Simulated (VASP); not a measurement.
Here is a VASP 6.6.1 calculation.

Contents of INCAR:

```
SYSTEM = BiW
PREC = Accurate
ENCUT = 500
EDIFF = 1E-6
ISMEAR = -1
SIGMA = 0.1
LREAL = .False.
LASPH = .True.
NELM = 120
ALGO = Normal
ISIF = 2
LWAVE = .False.
LCHARG = .False.
GGA = CA
NBANDS = 22
GGA_COMPAT = .False.
```

The input KPOINTS:

```
Automatic mesh
0
Gamma
  11 11 11
  0 0 0
```

The input POSCAR:

```
BiW
1.0
    2.8463030924      0.0000000000      0.0000000000
    0.0000000000      2.8463030924      0.0000000000
    0.0000000000      0.0000000000      2.8463030924
W Bi
1 1
Direct
    0.0000000000      0.0000000000      0.0000000000
    0.5000000000      0.5000000000      0.5000000000
```

Potentials or basis: VASP PAW LDA potentials, release 64 (W_sv, Bi_d).

Launch:

```sh
$ cat potpaw_LDA.64/W_sv/POTCAR potpaw_LDA.64/Bi_d/POTCAR > POTCAR
$ mpirun -np 1 vasp_std > vasp.out
```

Task: Estimate the band gap on the k mesh.

Result: Zero (an odd number of electrons rules out a gap without spin polarisation).

Task: Predict the pressure.

Result: 291.7 GPa.

Caveat: the cell stands under pressure; spin-orbit coupling is left out, which moves the levels of the heavy elements.

Cost: the LDA single point behind this (2 atoms in its input) took 13 s of wall time on one MPI rank of Intel Xeon 8481C. The host was shared with other jobs.
